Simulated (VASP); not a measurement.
## Si2Mo: relaxation of cell and atoms with LDA

The system is Si2Mo.

```
Mo Si
1.0
    -1.60000    1.60000    3.93050
     1.60000   -1.60000    3.93050
     1.60000    1.60000   -3.93050
Mo Si
1 2
Direct
  0.00000 0.00000 0.00000
  0.66700 0.66700 0.00000
  0.33300 0.33300 0.00000
```

| Item | Value |
| --- | --- |
| Program | VASP 6.6.1 |
| Task | relaxation of cell and atoms |
| Functional | LDA |
| Potentials or basis | VASP PAW LDA potentials, release 64 (Mo_sv, Si) |
| Cutoff | 600 eV |
| k mesh | 12 × 12 × 12 |
| Occupations | fermi-dirac, width 0.05 eV |
| Spin | no spin polarisation |
| Dipole correction | no |
| Further INCAR settings | ALGO = Normal; EDIFF = 1e-06; IBRION = 2; EDIFFG = -0.01; NSW = 60; ISIF = 3 |

```yaml
Relaxed_volume: 13.09 Å³/atom
Relaxed_cell: a = 4.494 Å, b = 4.494 Å, c = 4.494 Å, α = 138.60°, β = 138.60°, γ = 59.99°
Space_group_after_relaxing_to_0.1_Å: I4/mmm (No. 139)
Energy_gained_by_relaxing: 7.9 meV/atom
Ionic_steps: 7
Pressure_after_relaxing: 0.1 GPa
Largest_force_after_relaxing: 0.006 eV/Å
Band_gap_on_the_k_mesh: zero (bands 11 and 12 overlap by 0.94 eV)
```

Forces in eV/Å, atoms in the order of the input:
```
Mo   0.000  0.000  0.000
Si   0.000  0.000  0.006
Si   0.000  0.000 -0.006
```

Step by step:
| step | energy change (eV) | largest force (eV/Å) | pressure (GPa) | volume (Å³) |
| --- | --- | --- | --- | --- |
| 1 | 0.0000 | 0.3656 | -5.54 | 40.25 |
| 2 | 0.0342 | 0.1273 | 11.17 | 37.60 |
| 3 | -0.0216 | 0.1991 | 0.31 | 39.21 |
| 4 | -0.0216 | 0.1952 | 0.41 | 39.18 |
| 5 | -0.0237 | 0.0260 | 0.13 | 39.26 |
| 6 | -0.0238 | 0.0014 | 0.10 | 39.27 |
| 7 | -0.0238 | 0.0055 | 0.09 | 39.28 |

Final structure:
```
Mo Si
1.0
    -1.58840    1.58840    3.89176
     1.58840   -1.58840    3.89176
     1.58840    1.58840   -3.89176
Mo Si
1 2
Cartesian
  0.0000 0.0000 7.7835
  0.0000 0.0000 5.1744
  0.0000 0.0000 2.6091
```

Levels at points of the mesh, in eV from the Fermi level:
```csv
k point,band 7,band 8,band 9,band 10,band 11,band 12,band 13,band 14,band 15
"(0.00, 0.00, 0.00)",-3.35,-3.18,-2.66,-2.66,0.40,3.20,3.29,3.59,3.59
"(0.50, 0.00, 0.00)",-5.03,-4.49,-2.65,-2.63,-0.51,2.32,3.15,4.23,4.26
"(0.50, 0.50, 0.00)",-5.66,-5.16,-4.49,-3.13,-1.15,2.37,2.82,3.24,3.45
"(0.50, 0.50, 0.50)",-3.66,-2.24,-0.59,-0.59,-0.44,-0.44,0.54,4.80,5.31
```

Run time: 5.7 min on 1 thread of Intel(R) Xeon(R) Platinum 8488C (Sapphire Rapids) (shared host), peak memory 0.26 GiB.

LDA usually gives volumes a few per cent too small. Zero-point motion and thermal expansion aren't in these numbers.
